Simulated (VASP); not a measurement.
# InGaP2 (P-4m2) in VASP: notebook, part 2 of 2

VASP 6.6.1. The steps go on from the part before.

**3. Single point, PBE**

INCAR

```
PREC = Accurate ; ENCUT = 520
EDIFF = 1E-7 ; ISMEAR = -1
SIGMA = 0.02 ; LREAL = False
LASPH = True ; NELM = 100
ALGO = Normal ; ISIF = 2
LWAVE = False ; LCHARG = False
GGA = PE ; NBANDS = 26
```

KPOINTS

```
regular mesh
0
Gamma
  6 6 4
```

POSCAR

```
InGaP2
1.0
    4.0440880956      0.0000000000      0.0000000000
    0.0000000000      4.0440880956      0.0000000000
    0.0000000000      0.0000000000      5.7596399975
Ga P In
1 2 1
Direct
    0.0000000000      0.0000000000      0.0000000000
    0.0000000000      0.5000000000      0.2291933904
    0.5000000000      0.0000000000      0.7708066096
    0.5000000000      0.5000000000      0.5000000000
```

Potentials or basis: VASP PAW PBE potentials, release 64 (Ga_d, P, In_d).

Started as:

```bash
$ cat potpaw_PBE.64/Ga_d/POTCAR potpaw_PBE.64/P/POTCAR potpaw_PBE.64/In_d/POTCAR > POTCAR
$ mpirun -np 1 vasp_std > vasp.out
```

OUTCAR:

```text
PREC = Accurate
   ENCUT = 520
   EDIFF = 1E-7
   ISMEAR = -1
   LREAL = False
   LASPH = True
   NELM = 100
   ISIF = 2
   GGA = PE

 ion  position               nearest neighbor table
   1  0.000  0.000  0.000-   2 2.41   3 2.41   2 2.41   3 2.41
   2  0.000  0.500  0.229-   1 2.41   1 2.41   4 2.55   4 2.55
   3  0.500  0.000  0.771-   1 2.41   1 2.41   4 2.55   4 2.55
   4  0.500  0.500  0.500-   2 2.55   3 2.55   3 2.55   2 2.55

  LATTYP: Found a simple tetragonal cell.
[... 894 lines left out ...]
  Direction    XX          YY          ZZ          XY          YZ          ZX
  --------------------------------------------------------------------------------------
  -------------------------------------------------------------------------------------
  Total       -0.0166737     -0.0166737     -0.0213194      0.0000000      0.0000000     -0.0000000
  in kB       -0.2835999     -0.2835999     -0.3626185      0.0000000      0.0000000     -0.0000000
  external PRESSURE =      -0.3099394 kB  Pullay stress =       0.0000000 kB

 VOLUME and BASIS-vectors are now :
 -----------------------------------------------------------------------------
  energy-cutoff  :      520.00
  volume of cell :       94.20
      direct lattice vectors                 reciprocal lattice vectors
     4.044088096  0.000000000  0.000000000     0.247274534  0.000000000  0.000000000
     0.000000000  4.044088096  0.000000000     0.000000000  0.247274534  0.000000000
     0.000000000  0.000000000  5.759639997     0.000000000  0.000000000  0.173621963

 POSITION                                       TOTAL-FORCE (eV/Angst)
 -----------------------------------------------------------------------------------
      0.00000      0.00000      0.00000         0.000000      0.000000      0.000000
      0.00000      2.02204      1.32007        -0.000000      0.000000      0.002175
      2.02204      0.00000      4.43957        -0.000000      0.000000     -0.002175
      2.02204      2.02204      2.87982        -0.000000      0.000000      0.000000
 -----------------------------------------------------------------------------------
    total drift:                                0.000000      0.000000      0.000000

  FREE ENERGIE OF THE ION-ELECTRON SYSTEM (eV)
  ---------------------------------------------------
  free  energy   TOTEN  =       -17.4255553128 eV

  energy  without entropy=      -17.4255553127  energy(sigma->0) =      -17.42555531
```

OSZICAR:

```text
N       E                     dE             d eps       ncg     rms          rms(c)
DAV:   1     0.266709687095E+03    0.26671E+03   -0.16960E+04  1652   0.178E+03
DAV:   2     0.141425590441E+02   -0.25257E+03   -0.24301E+03  1624   0.415E+02
DAV:   3    -0.168989020991E+02   -0.31041E+02   -0.30655E+02  1972   0.135E+02
DAV:   4    -0.180603405491E+02   -0.11614E+01   -0.11577E+01  1874   0.266E+01
DAV:   5    -0.181020196154E+02   -0.41679E-01   -0.41663E-01  2296   0.493E+00    0.698E+00
DAV:   6    -0.174662604547E+02    0.63576E+00   -0.11333E+00  2200   0.141E+01    0.414E+00
DAV:   7    -0.174258274625E+02    0.40433E-01   -0.48666E-01  2382   0.389E+00    0.160E+00
DAV:   8    -0.174249226477E+02    0.90481E-03   -0.60431E-02  2156   0.276E+00    0.546E-01
DAV:   9    -0.174253335758E+02   -0.41093E-03   -0.10396E-02  2212   0.160E+00    0.204E-01
DAV:  10    -0.174253888517E+02   -0.55276E-04   -0.13904E-03  2104   0.413E-01    0.113E-01
DAV:  11    -0.174255586883E+02   -0.16984E-03   -0.59027E-04  1952   0.176E-01    0.947E-02
DAV:  12    -0.174255528456E+02    0.58427E-05   -0.52466E-05  1764   0.571E-02    0.423E-02
DAV:  13    -0.174255543337E+02   -0.14881E-05   -0.53717E-06  2050   0.123E-02    0.275E-02
DAV:  14    -0.174255552211E+02   -0.88743E-06   -0.15860E-06  1698   0.131E-02    0.105E-02
DAV:  15    -0.174255553128E+02   -0.91637E-07   -0.28924E-07  1680   0.657E-03
   1 F= -.17425555E+02 E0= -.17425555E+02  d E =-.100857E-09
```

stdout:

```text
POSCAR found type information on POSCAR GaP In
 POSCAR found :  3 types and       4 ions
 scaLAPACK will be used
 LDA part: xc-table for (Slater+PW92), standard interpolation
 POSCAR, INCAR and KPOINTS ok, starting setup
 FFT: planning ... GRIDC
 FFT: planning ... GRID_SOFT
 FFT: planning ... GRID
 WAVECAR not read
 entering main loop
```

Wall time 73 s (1 thread of AMD EPYC 7R43 (Zen 3), shared host); peak memory 0.2 GiB.

What came out:

```
Free energy            : -17.4256 eV
Pressure               : 0.0 GPa
Band gap on the k mesh : 0.75 eV, direct
```

Forces in eV/Å, atoms in the order of the input:
```
Ga   0.000  0.000  0.000
P    0.000  0.000  0.002
P    0.000  0.000 -0.002
In   0.000  0.000  0.000
```

Caveat: spin-orbit coupling is left out, which moves the levels of the heavy elements. A k mesh can miss the band edges.
